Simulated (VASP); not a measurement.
Here is a VASP 6.6.1 calculation.

Contents of INCAR:

```
SYSTEM = Al6N6O
PREC = Accurate
ENCUT = 520
EDIFF = 1E-6
ISMEAR = 0
SIGMA = 0.05
LREAL = .False.
LASPH = .True.
NELM = 120
ALGO = Normal
ISIF = 2
LWAVE = .False.
LCHARG = .True.
GGA = CA
LELF = .True.
LVHAR = .True.
NBANDS = 39
NELECT = 56.0
GGA_COMPAT = .False.
```

File KPOINTS:

```
Automatic mesh
0
Gamma
  6 6 4
  0 0 0
```

Contents of POSCAR:

```
Al6N6O
1.0
   -4.6332595461     -2.6750136462      0.0000000000
   -4.6332595461      2.6750136462      0.0000000000
   -3.0888396974      0.0000000000     -4.9429778715
Al N O
6 6 1
Direct
    0.3338328510      0.0004995176      0.9985014471
    0.0004995176      0.6671661843      0.9985014471
    0.6671661843      0.3338328510      0.9985014471
    0.5004995176      0.8338328510      0.4985014471
    0.1671661843      0.5004995176      0.4985014471
    0.8338328510      0.1671661843      0.4985014471
    0.4611671490      0.1278338157      0.6164985529
    0.1278338157      0.7945004824      0.6164985529
    0.7945004824      0.4611671490      0.6164985529
    0.6278338157      0.9611671490      0.1164985529
    0.2945004824      0.6278338157      0.1164985529
    0.9611671490      0.2945004824      0.1164985529
    0.2087701209      0.2088328510      1.3735014471
```

Potentials or basis: VASP PAW LDA potentials, release 64 (Al, N, O).

Launch:

```bash
$ cat potpaw_LDA.64/Al/POTCAR potpaw_LDA.64/N/POTCAR potpaw_LDA.64/O/POTCAR > POTCAR
$ mpirun -np 1 vasp_std > vasp.out
```

Predict the largest force.

5.076 eV/Å.

Forces on the atoms (eV/Å):
```
Al  -0.746  0.217  0.015
Al   0.185 -0.755  0.015
Al   0.560  0.537  0.016
Al   0.001  2.791  0.570
Al   2.418 -1.396  0.570
Al  -2.416 -1.395  0.570
N   -3.854 -2.022 -2.603
N    3.681 -2.328 -2.606
N    0.175  4.352 -2.606
N   -0.167 -3.549  2.047
N   -2.990  1.919  2.047
N    3.160  1.631  2.049
O   -0.006 -0.003 -0.083
```

Caveat: the cell carries a net charge on a neutralising background, which shifts energy and pressure.

Run time: the LDA single point behind this (13 atoms in its input) took 9.3 min of wall time on one MPI rank of virtual AMD Turin. The host was shared, so the time is rough.
